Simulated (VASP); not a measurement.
# InSb (rocksalt type) (Fm-3m) in VASP: further runs

Runs on InSb (rocksalt type). Level: PBEsol. Tasks: single point, relaxation of cell and atoms.

Everything below comes from runs of VASP 6.6.1. Logs are shortened: lines on timing, memory, paths and dates and some standing lists are left out, and cuts for length are marked.

## Step 1: The cell of the first run

It takes space group Fm-3m (No. 225, cubic). Conventional cell: a = 6.036 Å, b = 6.036 Å, c = 6.036 Å, α = 90.00°, β = 90.00°, γ = 90.00°. Within 4.0 Å of In (site symmetry m-3m) lie 6 Sb at 3.02 Å. Within 4.0 Å of Sb (site symmetry m-3m) lie 6 In at 3.02 Å.

## Step 2: Single point, PBEsol

The input, INCAR:

```
SYSTEM = InSb
  PREC = Accurate
  ENCUT = 520
  EDIFF = 1E-7
  ISMEAR = -1
  SIGMA = 0.1
  LREAL = .FALSE.
  LASPH = .TRUE.
  NELM = 100
  ALGO = Normal
  ISIF = 2
  LWAVE = .FALSE.
  LCHARG = .TRUE.
  GGA = PS
  LELF = .TRUE.
  LVHAR = .TRUE.
  NBANDS = 16
```

The input, KPOINTS:

```
regular mesh
0
G
  12 12 12
  0 0 0
```

The input, POSCAR:

```
InSb
1.0
    0.0000000000      3.0179836825      3.0179836825
    3.0179836825      0.0000000000      3.0179836825
    3.0179836825      3.0179836825      0.0000000000
In Sb
1 1
Direct
    0.0000000000      0.0000000000      0.0000000000
    0.5000000000      0.5000000000      0.5000000000
```

Potentials or basis: VASP PAW PBE potentials, release 64 (In_d, Sb).

The run is started by

```console
> cat potpaw_PBE.64/In_d/POTCAR potpaw_PBE.64/Sb/POTCAR > POTCAR
> mpirun -np 1 vasp_std > vasp.out
```

OUTCAR:

```text
SYSTEM = InSb
   PREC = Accurate
   ENCUT = 520
   EDIFF = 1E-7
   ISMEAR = -1
   LREAL = .FALSE.
   LASPH = .TRUE.
   NELM = 100
   ISIF = 2
   GGA = PS

 ion  position               nearest neighbor table
   1  0.000  0.000  0.000-   2 3.02   2 3.02   2 3.02   2 3.02   2 3.02   2 3.02
   2  0.500  0.500  0.500-   1 3.02   1 3.02   1 3.02   1 3.02   1 3.02   1 3.02

  LATTYP: Found a face centered cubic cell.
 ALAT       =     6.0359673650

  Lattice vectors:

 A1 = (   0.0000000000,   3.0179836825,   3.0179836825)
 A2 = (   3.0179836825,   0.0000000000,   3.0179836825)
 A3 = (   3.0179836825,   3.0179836825,   0.0000000000)

Analysis of symmetry for initial positions (statically):
=====================================================================
 Subroutine PRICEL returns:
 Original cell was already a primitive cell.

 Routine SETGRP: Setting up the symmetry group for a
 face centered cubic supercell.

 Subroutine GETGRP returns: Found 48 space group operations
 (whereof 48 operations were pure point group operations)
 out of a pool of 48 trial point group operations.

The static configuration has the point symmetry O_h .

Analysis of symmetry for dynamics (positions and initial velocities):
=====================================================================
 Subroutine PRICEL returns:
 Original cell was already a primitive cell.

 Routine SETGRP: Setting up the symmetry group for a
 face centered cubic supercell.

 Subroutine GETGRP returns: Found 48 space group operations
 (whereof 48 operations were pure point group operations)
 out of a pool of 48 trial point group operations.

The dynamic configuration has the point symmetry O_h .

 Subroutine INISYM returns: Found 48 space group operations
 (whereof 48 operations are pure point group operations),
 and found     1 'primitive' translations

----------------------------------------------------------------------------------------

                                     Primitive cell

  volume of cell :      54.9770

  direct lattice vectors                    reciprocal lattice vectors
     0.000000000  3.017983683  3.017983683    -0.165673527  0.165673527  0.165673527
     3.017983683  0.000000000  3.017983683     0.165673527 -0.165673527  0.165673527
     3.017983683  3.017983683  0.000000000     0.165673527  0.165673527 -0.165673527

  length of vectors
     4.268073455  4.268073455  4.268073455     0.286954966  0.286954966  0.286954966

[... 79 lines left out ...]
   NELM   =    100;   NELMIN=  2; NELMDL= -5     # of ELM steps
   EDIFF  = 0.1E-06   stopping-criterion for ELM
   LREAL  =      F    real-space projection
   EDIFFG = 0.1E-05   stopping-criterion for IOM
   NSW    =      0    number of steps for IOM
   IBRION =     -1    ionic relax: 0-MD 1-quasi-New 2-CG
   NFREE  =      0    steps in history (QN), initial steepest desc. (CG)
   ISIF   =      2    stress and relaxation
   ISYM   =      2    0-nonsym 1-usesym 2-fastsym
   POTIM  = 0.5000    time-step for ionic-motion
   TEBEG  =    0.0;   TEEND  =   0.0 temperature during run
   PSTRESS=    0.0 pullay stress
   NELECT =      18.0000    total number of electrons
   NUPDOWN=      -1.0000    fix difference up-down
   EMIN   =  10.00;   EMAX   =-10.00  energy-range for DOS
   EFERMI =   0.00;   METHOD = LEGACY
   ISMEAR =    -1;   SIGMA  =   0.10  broadening in eV -4-tet -1-fermi 0-gaus
   EFERMI_NEDOS =   21; number of points for ismear=-14 and -15
   IALGO  =     38    algorithm
   IMIX   =      4    mixing-type and parameters
     AMIX     =   0.40;   BMIX     =  1.00
     AMIX_MAG =   1.60;   BMIX_MAG =  1.00
  volume/ion in A,a.u.               =      27.49       185.50
  Fermi-wavevector in a.u.,A,eV,Ry     =   1.128337  2.132248 17.322177  1.273144
  Thomas-Fermi vector in A             =   2.265026
   LORBIT       =      0    0 simple, 1 ext, 2 COOP (PROOUT), +10 PAW based schemes
   GGA     = PS    functional components
   LHFCALC =     F    Hartree Fock is set to
   AEXX    =    0.0000 exact exchange contribution
   IVDW    =     0    specifies the selected vdW correction
   LEPSILON=     F    determine dielectric tensor
   LRPA    =     F    only Hartree local field effects (RPA)
 non-spin polarized calculation
  energy-cutoff  :      520.00
  volume of cell :       54.98
 maximum number of plane-waves:      1492
   NGX = 15   NGY = 15   NGZ = 15

 number of electron      17.9999991 magnetization

 Free energy of the ion-electron system (eV)
  ---------------------------------------------------
  ext. energy  EPLUGINS =         0.00000000
  ---------------------------------------------------
  free energy    TOTEN  =        -7.55646374 eV

  energy without entropy =       -7.51757904  energy(sigma->0) =       -7.53702139

 E-fermi :   7.0592     XC(G=0): -10.0990

 val. band max:        7.0298110102   @ k =   0.3333   0.0833   0.0000
 cond. band min:       7.0621619675   @ k =   0.1667   0.0000   0.0000
 fundamental gap:      0.0323509573
 Fermi energy:         7.0591826697

 k-point     1 :       0.0000    0.0000    0.0000
  band No.  band energies     occupation
      1      -7.3180      2.00000
      2      -7.3180      2.00000
      3      -7.2845      2.00000
      4      -7.2845      2.00000
      5      -7.2845      2.00000
      6      -4.2084      2.00000
[... 433 lines left out ...]
      3      -7.2810      2.00000
      4      -7.2582      2.00000
      5      -7.2492      2.00000
      6      -2.0463      2.00000
[... 8 lines left out ...]
     15      16.4297      0.00000
     16      16.4781      0.00000

 [... further k-points ...]

------------------------ aborting loop because EDIFF is reached ----------------------------------------

  FORCE on cell =-STRESS in cart. coord.  units (eV):
  Direction    XX          YY          ZZ          XY          YZ          ZX
  --------------------------------------------------------------------------------------
  -------------------------------------------------------------------------------------
  Total        0.0257553      0.0257553      0.0257553      0.0000000      0.0000000      0.0000000
  in kB        0.7505800      0.7505800      0.7505800      0.0000000      0.0000000      0.0000000
  external PRESSURE =       0.7505800 kB  Pullay stress =       0.0000000 kB

 VOLUME and BASIS-vectors are now :
 -----------------------------------------------------------------------------
  energy-cutoff  :      520.00
  volume of cell :       54.98
      direct lattice vectors                 reciprocal lattice vectors
     0.000000000  3.017983683  3.017983683    -0.165673527  0.165673527  0.165673527
     3.017983683  0.000000000  3.017983683     0.165673527 -0.165673527  0.165673527
     3.017983683  3.017983683  0.000000000     0.165673527  0.165673527 -0.165673527

 POSITION                                       TOTAL-FORCE (eV/Angst)
 -----------------------------------------------------------------------------------
      0.00000      0.00000      0.00000        -0.000000     -0.000000     -0.000000
      3.01798      3.01798      3.01798         0.000000      0.000000      0.000000
 -----------------------------------------------------------------------------------
    total drift:                                0.000000     -0.000000     -0.000000

  FREE ENERGIE OF THE ION-ELECTRON SYSTEM (eV)
  ---------------------------------------------------
  free  energy   TOTEN  =        -7.5564637448 eV

  energy  without entropy=       -7.5175790442  energy(sigma->0) =       -7.53702139
```

It took 67 s on 1 thread of Intel Xeon Platinum 8375C at 2.90GHz (Ice Lake), shared host; peak memory 0.22 GiB.

Results:

| Quantity | Value |
| --- | --- |
| Free energy | -7.5565 eV |
| Pressure | 0.1 GPa |
| Band gap on the k mesh | zero (bands 9 and 10 overlap by 2.90 eV) |

Caveat: the PAW data sets were made with another functional, which shifts forces and pressure a little; spin-orbit coupling is left out, which moves the levels of the heavy elements.

(Part 1 of 2 ends here.)

The gap in the log of VASP goes by the Fermi energy; the results here count the filled bands.